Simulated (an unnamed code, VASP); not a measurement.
# HfH: VASP beside the unnamed code

INCAR

```
SYSTEM = HfH
PREC = Accurate ; ENCUT = 600
EDIFF = 1E-7 ; ISMEAR = 0
SIGMA = 0.1 ; LREAL = .False.
LASPH = .True. ; NELM = 60
ALGO = Normal ; ISIF = 3
LWAVE = .False. ; LCHARG = .False.
GGA = PE ; IBRION = 2
NSW = 90 ; EDIFFG = -0.04
```

KPOINTS

```
Automatic mesh
0
Gamma
  6 6 6
  0 0 0
```

POSCAR

```
HfH
1.0
    3.1091846900      0.0000000000      0.0000000000
    0.0000000000      3.1091846900      0.0000000000
    0.0000000000      0.0000000000      3.1091846900
Hf H
1 1
Direct
    0.5000000000      0.5000000000      0.5000000000
    0.0000000000      0.0000000000      0.0000000000
```

Input for the unnamed code:

```yaml
crystal:
  lattice:
    - [3.10918469, 0.0, 0.0]
    - [0.0, 3.10918469, 0.0]
    - [0.0, 0.0, 3.10918469]
  atoms:
    - { symbol: Hf, position: [0.5, 0.5, 0.5] }
    - { symbol: H, position: [0.0, 0.0, 0.0] }
basis:
  ecutwfc: 420
kpoints:
  mp_grid: { grid: [6, 6, 6] }
hamiltonian:
  xc: pbe
scf:
  occupations: { method: gaussian, width: 0.1 }
  lower_state_search: "off"
output:
  forces: true
  stress: true
  eigenvalues: true
relax:
  adjacent_minimum: "off"
  f_tol: 0.04
  max_steps: 70
  cell: { stress_tol: 0.4 }
```

Change from the starting cell: species swapped into the TiNi type (Pm-3m, No. 221).

Alike in both runs: task relaxation of cell and atoms; functional PBE; k mesh 6 × 6 × 6; occupations gaussian, width 0.1 eV; no spin polarisation.

|  | VASP | unnamed code |
| --- | --- | --- |
| version | VASP 6.6.1 | unnamed code |
| potentials or method | VASP PAW PBE potentials, release 64 (Hf_pv, H), cutoff 600 eV | scalar-relativistic, plane waves, PAW |
| valence electrons in the cell | 11 | 27 |

|  | VASP | unnamed code | unnamed code less VASP |
| --- | --- | --- | --- |
| gap on the k mesh at the Fermi level, each at its own relaxed structure (eV) | none | none | - |
| relaxed volume (Å³/atom) | 12.39 | 12.46 | +0.068 |
| relaxed cell length with the largest relative difference (Å) | 2.916 | 2.921 | +0.0053 |

A gap of «none» marks a metal or a gap that the smearing closes. VASP's potentials hold 11 valence electrons a cell and the unnamed code's 27, so a difference there can come from the potentials and not from the codes.

Spin-orbit coupling is off throughout. Noted on VASP's run: the volume moved by over 15 %.

How long it took:

|  | VASP | unnamed code |
| --- | --- | --- |
| wall time | not given | 4.5 s |
| run on | 1 core | 1 thread |
| processor | AMD EPYC 9R14 (Zen 4) | Arm Neoverse V1 |
| launch command | `mpirun -np 1 vasp_std > vasp.out` | `dft run input.yaml --threads 1 --pin off --max-ram 2560MiB --backend cpu --events-out ev --progress --plain --runs-dir out` |

Each run was timed once on a shared host, so it is rough. The unnamed code's time covers its whole relaxation, of 5 steps. The unnamed code was a development build. These times show the scale of the cost.
